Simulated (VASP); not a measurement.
RaTe, 2 atoms in the cell. It takes space group Fm-3m (No. 225, cubic). Conventional cell: a = 7.133 Å, b = 7.133 Å, c = 7.133 Å, α = 90.00°, β = 90.00°, γ = 90.00°. Within 4.7 Å of Ra (site symmetry m-3m) lie 6 Te at 3.57 Å. Within 4.7 Å of Te (site symmetry m-3m) lie 6 Ra at 3.57 Å. 

```yaml
Program: VASP 6.6.1
Task: single point
Functional: PBE
Potentials_or_basis: VASP PAW PBE potentials, release 64 (Ra_sv, Te)
Cutoff: 500 eV
k_mesh: 6 × 6 × 6
Occupations: gaussian, width 0.05 eV
Spin: no spin polarisation
Dipole_correction: no
Further_INCAR_settings: ALGO = Normal; EDIFF = 1e-06; NBANDS = 15
```

Potentials or basis: VASP PAW PBE potentials, release 64 (Ra_sv, Te).

Command:

```bash
$ cat potpaw_PBE.64/Ra_sv/POTCAR potpaw_PBE.64/Te/POTCAR > POTCAR
$ mpirun -np 1 vasp_std > vasp.out
```

Hardware: 1 thread of Intel(R) Xeon(R) Platinum 8259CL CPU @ 2.50GHz (Skylake/Cascade Lake) (shared host).

Estimate the wall time of this run.

Wall time 37 s on 1 thread of Intel(R) Xeon(R) Platinum 8259CL CPU @ 2.50GHz (Skylake/Cascade Lake), with other jobs on the host, peak memory 0.25 GiB. Counts: scf iterations 14, k points 16.
